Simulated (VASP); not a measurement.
Write the native input for VASP 6.6.1 that does the following.

| Item | Value |
| --- | --- |
| Task | single point |
| Functional | LDA |
| Potentials or basis | VASP PAW LDA potentials, release 64 (Sr_sv) |
| Cutoff | 520 eV |
| k mesh | 6 × 6 × 8 |
| Occupations | gaussian, width 0.05 eV |
| Spin | no spin polarisation |
| Dipole correction | no |
| Further INCAR settings | ALGO = Normal; EDIFF = 1e-06; NBANDS = 11 |

The structure of Sr lies in POSCAR:

```
Sr
1.0
   10.8103791322      0.0000000000      0.0000000000
   -5.4051895661      9.3620629530      0.0000000000
    0.0000000000      0.0000000000      4.5672807408
Sr
1
Direct
    0.0000000000      0.0000000000      0.0000000000
```

This isn't the form of Sr at room conditions, which is fcc.

This cell differs from its parent crystal: ratio of the length along z to the lengths across it x 1.05, volume and fractional coordinates fixed.

These files were run (other wordings do the same):

INCAR

```
SYSTEM = Sr
PREC = Accurate ; ENCUT = 520
EDIFF = 1E-6 ; ISMEAR = 0
SIGMA = 0.05 ; LREAL = .FALSE.
LASPH = .TRUE. ; NELM = 60
ALGO = Normal ; ISIF = 2
LWAVE = .FALSE. ; LCHARG = .FALSE.
NBANDS = 11
```

KPOINTS

```
regular mesh
0
G
  6 6 8
  0 0 0
```

Potentials or basis: VASP PAW LDA potentials, release 64 (Sr_sv).

Launch:

```bash
$ cat potpaw_LDA.64/Sr_sv/POTCAR > POTCAR
$ mpirun -np 1 vasp_std > vasp.out
```

It gave:

```json
{
  "Pressure": "0.0 GPa",
  "Band gap on the k mesh": "0.50 eV (least direct gap 0.51 eV)"
}
```

Run time: 2.2 min on 1 thread of Intel(R) Xeon(R) Platinum 8559C (Emerald Rapids) (shared host), peak memory 0.49 GiB.
